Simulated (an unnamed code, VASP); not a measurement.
## Rb in VASP and in the unnamed code

```
Rb
1.0
     0.00000    3.98960    3.98960
     3.98960    0.00000    3.98960
     3.98960    3.98960    0.00000
Rb
2
Direct
  0.87500 0.87500 0.87500
  0.12500 0.12500 0.12500
```

Change from the starting cell: volume scaled by 0.45, LAPW.

Alike in both runs: task single point; functional PBE; k mesh 7 × 7 × 7; occupations fermi-dirac, width 0.08 eV; no spin polarisation.

|  | VASP | unnamed code |
| --- | --- | --- |
| version | VASP 6.6.1 | unnamed code |
| potentials or method | VASP PAW PBE potentials, release 64 (Rb_sv), cutoff 520 eV | all-electron LAPW, scalar-relativistic |

|  | VASP | unnamed code | unnamed code less VASP |
| --- | --- | --- | --- |
| pressure (GPa) | 2.7 | 2.7 | -0.01 |

The unnamed code ran all-electron here, and VASP with PAW potentials.

Time and hardware:

- unnamed code: 5.7 s of wall time on 1 thread of an Arm Neoverse V1, started by `dft run input.yaml --threads 1 --pin off --max-ram 2048MiB --backend cpu --events-out ev --progress --plain --runs-dir out`.

Each run was timed once on a shared host, so it is rough. A run may also have computed things that aren't shown. The unnamed code was a development build. These times show the scale of the cost.
